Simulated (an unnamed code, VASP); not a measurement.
Hg: VASP beside the unnamed code

```
Hg
1.0
     3.42573    0.00000    0.00000
     0.00000    4.43827    0.00000
     0.00000    0.00000    6.06323
Hg
2
Direct
  0.00000 0.00000 0.45405
  0.50000 0.50000 0.54595
```

Alike in both runs: task single point; functional PBE; k mesh 6 × 4 × 4; occupations gaussian, width 0.1 eV; no spin polarisation.

```csv
,VASP,unnamed code
version,VASP 6.6.1,unnamed code
potentials or method,"VASP PAW PBE potentials, release 64 (Hg)","scalar-relativistic, plane waves, PAW"
plane-wave cutoff (eV),500,420
valence electrons in the cell,24,40
```

```tsv
	VASP	unnamed code	unnamed code less VASP
gap on the k mesh at the Fermi level (eV)	none	none	-
pressure (GPa)	4.2	4.0	-0.23
traceless stress, the component that is largest in VASP (GPa)	-4.27	-4.02	+0.243
rms of the force components (eV/Å)	0.086	0.069	-0.0173
```

Atom by atom the forces differ by 0.017 eV/Å (rms over components). A gap of «none» marks a metal or a gap that the smearing closes. The functional is the same, so the differences come from potentials, cutoffs and numerics. VASP's potentials hold 24 valence electrons a cell and the unnamed code's 40, so a difference there can come from the potentials and not from the codes.

Spin-orbit coupling is off throughout.

Run times:

- unnamed code: 7.7 s of wall time on 1 thread of an Intel Xeon at 2.5 GHz (Skylake/Cascade Lake), started by `dft run input.yaml --threads 1 --pin off --max-ram 2560MiB --backend cpu --events-out ev --progress --plain --runs-dir out`.

Each time is that of a single run on a host shared with other jobs, which can slow it. A run may also have computed things that aren't shown. The unnamed code was a development build. These times show the scale of the cost.
